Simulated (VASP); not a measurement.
Crystal: Cs2InAgBr6.

```
Cs In Ag Br
1.0
     0.00000    5.61200    5.61200
     5.61200    0.00000    5.61200
     5.61200    5.61200    0.00000
Cs In Ag Br
2 1 1 6
Cartesian
  2.8060 2.8060 2.8060
  8.4180 8.4180 8.4180
  0.0000 0.0000 0.0000
  5.6120 5.6120 5.6120
  5.6120 5.6120 8.4853
  5.6120 8.4853 5.6120
  5.6120 2.7387 5.6120
  8.4853 5.6120 5.6120
  5.6120 5.6120 2.7387
  2.7387 5.6120 5.6120
```

| Property | Result |
| --- | --- |
| Program | VASP 6.6.1 |
| Task | relaxation of cell and atoms |
| Functional | PBEsol |
| Potentials or basis | VASP PAW PBE potentials, release 64 (Cs_sv, In_d, Ag, Br) |
| Cutoff | 600 eV |
| k mesh | 4 × 4 × 4 |
| Occupations | fermi-dirac, width 0.05 eV |
| Spin | no spin polarisation |

At the start: pressure -1.8 GPa; volume 35.35 Å³/atom.

Task: Where does the relaxation end?

Result: Over 5 steps the energy falls by 18.1 meV/atom and the volume is 32.47 Å³/atom (-8.1 %); space group Fm-3m (No. 225, to 0.1 Å) before and after.

Step by step:
```
step  energy change (eV)  largest force (eV/Å)  pressure (GPa)  volume (Å³)
   1              0.0000                0.0164           -1.84       353.49
   2             -0.1516                0.1857           -0.45       333.12
   3             -0.1590                0.2342           -0.01       328.06
   4             -0.1727                0.1467            0.00       326.80
   5             -0.1809                0.0049            0.04       324.72
```

Final structure:
```
CELL_PARAMETERS angstrom
0.00000 5.45539 5.45539
5.45539 0.00000 5.45539
5.45539 5.45539 0.00000
ATOMIC_POSITIONS crystal
Cs 0.25000 0.25000 0.25000
Cs 0.75000 0.75000 0.75000
In 0.00000 0.00000 0.00000
Ag 0.50000 0.50000 0.50000
Br 0.75299 0.75299 0.24701
Br 0.75299 0.24701 0.75299
Br 0.24701 0.75299 0.24701
Br 0.24701 0.75299 0.75299
Br 0.24701 0.24701 0.75299
Br 0.75299 0.24701 0.24701
```

Caveat: the PAW data sets were made with another functional, which shifts forces and pressure a little.

Run time: the PBEsol cell relaxation behind this (10 atoms in its input) took 17 min on one MPI rank of Intel Xeon Platinum 8488C (Sapphire Rapids). The command was `mpirun -np 1 vasp_std > vasp.out`. The host was shared, so the time is rough.
